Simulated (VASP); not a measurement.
Runs of VASP 6.6.1 on BiTe. The structure is that of space group I4/mmm (No. 139), or close to it. The cells are those of the table. 

```tsv
cell	gap on the mesh (eV)	pressure (GPa)
a = 4.457, b = 4.457, c = 4.970 Å, angles 56.1, 56.1, 67.8°, 2 atoms	none	6.3
a = 4.482, b = 4.482, c = 4.830 Å, angles 57.4, 57.4, 65.2°, 2 atoms	none	(b)
a = 4.992, b = 4.992, c = 4.076 Å, angles 65.9, 65.9, 48.2°, 2 atoms	none	8.5
a = 4.447, b = 4.447, c = 5.136 Å, angles 54.7, 54.7, 70.5°, 2 atoms	none	14.0
a = 4.755, b = 4.755, c = 4.305 Å, angles 63.1, 63.1, 53.8°, 2 atoms	none	(a)
a = 4.861, b = 4.861, c = 4.192 Å, angles 64.5, 64.5, 51.1°, 2 atoms	none	4.0
```

Alike in all rows: task single point; level PBEsol; potentials or basis VASP PAW PBE potentials, release 64 (Bi_d, Te); no spin polarisation; k mesh 14 × 14 × 14; cutoff (eV) 520; smearing gaussian 0.15 eV.

Problem. Estimate the missing entries.

Solution. (a) 1.1; (b) 1.2.

Caveats: the PAW data sets were made with another functional, which shifts forces and pressure a little; spin-orbit coupling is left out, which moves the levels of the heavy elements; an odd number of electrons without spin polarisation forces a metal; a magnetic or distorted state may lie lower; the stress differs along the axes, from -6 to 30 GPa (at least some runs); the stress differs along the axes, from -5 to 13 GPa (at least some runs); the stress differs along the axes, from -3 to 14 GPa (at least some runs).

A k mesh can miss the band edges, and the runs leave out spin-orbit coupling on Bi, Te.

A gap of «none» marks levels without a gap at the run's occupations.

Time and hardware: 6 timed runs behind this (PBEsol single point; inputs of 2 atoms) took 2.1 to 2.8 min of wall time each (median 2.3 min), on one MPI rank of Intel Xeon 6975P-C (Granite Rapids). Launch command: `mpirun -np 1 vasp_std > vasp.out`. The hosts were shared, so the times are rough.
